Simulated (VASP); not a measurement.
Write the native input for VASP 6.6.1 that does the following.

```
Task                               : single point
Functional                         : HSE06
Potentials or basis                : VASP PAW PBE potentials, release 64 (W_sv, Se)
Cutoff                             : 520 eV
k mesh                             : 6 × 6 × 1
Occupations                        : gaussian, width 0.01 eV
Spin                               : no spin polarisation
Dipole correction                  : yes
Grid for exact exchange (PRECFOCK) : Normal
Further INCAR settings             : ALGO = Normal; EDIFF = 1e-06; NBANDS = 20
Share of exact exchange            : 0.25
Screening parameter                : 0.2079 1/Å
```

The system is WSe2, a slab with vacuum.

```xyz
3
Lattice="3.2813 0.0000 0.0000 -1.6406 2.8417 0.0000 0.0000 0.0000 31.2378" Properties=species:S:1:pos:R:3 pbc="T T T"
W     0.0000    1.8944    9.0000
Se    1.6406    0.9472   10.6727
Se    1.6406    0.9472    7.3273
```

This cell differs from its parent crystal: strain -1.0%.

The input as run:

POSCAR

```
WSe2
1.0
    3.2812780424      0.0000000000      0.0000000000
   -1.6406390212      2.8416701416      0.0000000000
    0.0000000000      0.0000000000     31.2377754424
W Se
1 2
Direct
    0.3333333333      0.6666666667      0.2881127056
    0.6666666667      0.3333333333      0.3416588454
    0.6666666667      0.3333333333      0.2345665658
```

INCAR.step1

```
SYSTEM = WSe2
  PREC = Accurate
  ENCUT = 520
  EDIFF = 1E-5
  ISMEAR = 0
  SIGMA = 0.01
  LREAL = .FALSE.
  LASPH = .TRUE.
  NELM = 80
  ALGO = Normal
  ISIF = 2
  LWAVE = .TRUE.
  LDIPOL = .TRUE.
  IDIPOL = 3
  DIPOL = 0.5 0.5 0.288
  GGA = PE
  NBANDS = 20
```

INCAR.step2

```
SYSTEM = WSe2
  PREC = Accurate
  ENCUT = 520
  EDIFF = 1E-6
  ISMEAR = 0
  SIGMA = 0.01
  LREAL = .FALSE.
  LASPH = .TRUE.
  NELM = 80
  ALGO = Normal
  ISIF = 2
  LWAVE = .FALSE.
  LCHARG = .TRUE.
  LDIPOL = .TRUE.
  IDIPOL = 3
  DIPOL = 0.5 0.5 0.288
  GGA = PE
  LHFCALC = .TRUE.
  HFSCREEN = 0.2079
  PRECFOCK = Normal
  LELF = .TRUE.
  LVHAR = .TRUE.
  LVACPOTAV = .TRUE.
  ISTART = 1
  NBANDS = 20
```

KPOINTS

```
regular mesh
0
G
  6 6 1
  0 0 0
```

Potentials or basis: VASP PAW PBE potentials, release 64 (W_sv, Se).

Launch:

```bash
$ cat potpaw_PBE.64/W_sv/POTCAR potpaw_PBE.64/Se/POTCAR > POTCAR
$ cp INCAR.step1 INCAR
$ mpirun -np 1 vasp_std > vasp.out
$ cp INCAR.step2 INCAR
$ mpirun -np 1 vasp_std > vasp.out
```

It gave:

```yaml
Largest_force: 0.215 eV/Å
Band_gap_on_the_k_mesh: 2.13 eV
Ionisation_potential_of_the_upper_face: 5.46 eV
```

Caveat: the cell differs from its parent crystal (strain -1.0%); the PAW data sets were made with another functional, which shifts forces and pressure a little; spin-orbit coupling is left out, which moves the levels of the heavy elements.

It took 23 min on 1 thread of Intel(R) Xeon(R) Platinum 8259CL CPU @ 2.50GHz (Skylake/Cascade Lake), on a shared host, peak memory 0.56 GiB.
